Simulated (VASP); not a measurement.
Set up this calculation in VASP 6.6.1, as the native input.

```
Task                   : single point
Functional             : LDA
Potentials or basis    : VASP PAW LDA potentials, release 64 (Ti_sv)
Cutoff                 : 520 eV
k mesh                 : 22 × 22 × 22
Occupations            : gaussian, width 0.15 eV
Spin                   : no spin polarisation
Dipole correction      : no
Further INCAR settings : ALGO = Fast; EDIFF = 1e-06; NBANDS = 12
```

The structure of Ti lies in POSCAR:

```
Ti
1.0
    0.0000000000      2.2443374417      1.7802084587
    2.2443374417      0.0000000000      1.7802084587
    2.2443374417      2.2443374417      0.0000000000
Ti
1
Direct
    0.0000000000      0.0000000000      0.0000000000
```

The input as run:

INCAR

```
SYSTEM = Ti
  PREC = Accurate
  ENCUT = 520
  EDIFF = 1E-6
  ISMEAR = 0
  SIGMA = 0.15
  LREAL = .False.
  LASPH = .True.
  NELM = 100
  ALGO = Fast
  ISIF = 2
  LWAVE = .False.
  LCHARG = .False.
  GGA = CA
  NBANDS = 12
```

KPOINTS

```
regular mesh
0
Gamma
  22 22 22
  0 0 0
```

Potentials or basis: VASP PAW LDA potentials, release 64 (Ti_sv).

Launch:

```sh
$ cat potpaw_LDA.64/Ti_sv/POTCAR > POTCAR
$ mpirun -np 1 vasp_std > vasp.out
```

It gave:

* Pressure: -11.7 GPa
* Band gap on the k mesh: zero (bands 6 and 7 overlap by 1.50 eV)

Caveat: the cell stands under tension.

It took 2.2 min on 1 thread of Intel(R) Xeon(R) Platinum 8559C (Emerald Rapids), on a shared host, peak memory 0.27 GiB.
